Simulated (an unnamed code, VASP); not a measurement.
## BaH2: VASP beside the unnamed code

```
Ba H
1.0
     4.38462    0.00000    0.00000
    -2.19231    3.79719    0.00000
     0.00000    0.00000    5.79616
Ba H
2 4
Direct
  0.66667 0.33333 0.75000
  0.33333 0.66667 0.25000
  0.33333 0.66667 0.75000
  0.66667 0.33333 0.25000
  0.00000 0.00000 0.50000
  0.00000 0.00000 0.00000
```

Alike in both runs: functional PBEsol; k mesh 6 × 6 × 6; occupations gaussian, width 0.02 eV; no spin polarisation.

The unnamed code relaxed the structure, and its values are those at the end. VASP's run is a single point on that final structure, the one shown.

|  | VASP | unnamed code |
| --- | --- | --- |
| version | VASP 6.6.1 | unnamed code |
| potentials or method | VASP PAW PBE potentials, release 64 (Ba_sv, H) | scalar-relativistic, plane waves, PAW |
| plane-wave cutoff (eV) | 520 | 420 |
| valence electrons in the cell | 24 | 24 |

|  | VASP | unnamed code | unnamed code less VASP |
| --- | --- | --- | --- |
| gap on the k mesh at the Fermi level (eV) | 1.53 | 1.69 | +0.155 |
| least direct gap on the mesh (eV) | 2.44 | 2.62 | +0.180 |
| pressure (GPa) | 0.8 | 0.0 | -0.78 |

VASP's potentials were made for PBE, not for PBEsol.

Spin-orbit coupling is off throughout.

How long it took:

|  | VASP | unnamed code |
| --- | --- | --- |
| wall time | not given | 15 s |
| run on | 1 core | 2 threads |
| processor | Intel Xeon Platinum 8375C (Ice Lake) | Intel Xeon Platinum 8259CL (Skylake/Cascade Lake) |
| launch command | `mpirun -np 1 vasp_std > vasp.out` | `dft run input.yaml --threads 2 --pin off --max-ram 5120MiB --backend cpu --events-out ev --progress --plain --runs-dir out` |

Each run was timed once on a shared host, so it is rough. The unnamed code's time covers its whole relaxation, of 6 steps. The unnamed code was a development build.
